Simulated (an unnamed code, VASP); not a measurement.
## C: VASP beside the unnamed code

```xyz
15
Lattice="0.0000 3.5538 -3.5538 -3.5538 0.0000 -3.5538 -3.5538 3.5538 0.0000" Properties=species:S:1:pos:R:3 pbc="T T T"
C    -3.5538    1.7769   -3.5538
C    -1.7769    3.5538   -3.5538
C    -1.7769    1.7769   -1.7769
C    -5.3307    5.3307   -5.3307
C    -5.3307    3.5538   -3.5538
C    -3.5538    5.3307   -3.5538
C    -3.5538    3.5538   -1.7769
C    -2.6653    4.4422   -4.4422
C    -2.6653    2.6653   -2.6653
C    -4.3949    4.3949   -5.3144
C    -4.4422    2.6653   -4.4422
C    -4.4422    6.2191   -4.4422
C    -4.4422    4.4422   -2.6653
C    -6.2191    6.2191   -6.2191
C    -6.2191    4.4422   -4.4422
```

Change from the starting cell: C vacancy; atom 10 moved 0.375 of the way to it and +0.700 Å across, host rigid.

Alike in both runs: task single point; functional PBEsol; k mesh 6 × 6 × 6; occupations gaussian, width 0.05 eV; no spin polarisation.

|  | VASP | unnamed code |
| --- | --- | --- |
| version | VASP 6.6.1 | unnamed code |
| potentials or method | VASP PAW PBE potentials, release 64 (C) | scalar-relativistic, plane waves, PAW |
| plane-wave cutoff (eV) | 520 | 420 |
| valence electrons in the cell | 60 | 60 |

VASP gave:

| Quantity | Value |
| --- | --- |
| gap on the k mesh at the Fermi level (eV) | none |
| pressure (GPa) | 2.2 |
| traceless stress, the component that is largest in VASP (GPa) | -16.82 |
| rms of the force components (eV/Å) | 2.564 |

Question: Which values does the unnamed code return?

Answer: gap on the k mesh at the Fermi level (eV): none; pressure (GPa): 1.1; traceless stress, the component that is largest in VASP (GPa): -16.83; rms of the force components (eV/Å): 2.553.

VASP's potentials were made for PBE, not for PBEsol, and the unnamed code warns of the same on its side. Atom by atom the forces differ by 0.025 eV/Å (rms over components). A gap of «none» marks a metal or a gap that the smearing closes.

Cost of the runs:

|  | VASP | unnamed code |
| --- | --- | --- |
| wall time | not given | 14 s |
| run on | 1 core | 4 threads |
| processor | AMD EPYC 7R43 (Zen 3) | Arm Neoverse N1 |
| launch command | `mpirun -np 1 vasp_std > vasp.out` | `dft run input.yaml --threads 4 --pin off --max-ram 8192MiB --backend cpu --events-out ev --progress --plain --runs-dir out` |

Each run was timed once on a host shared with other jobs, which can slow it. A time includes anything else that the run computed. The unnamed code was a development build. These times show the scale of the cost.
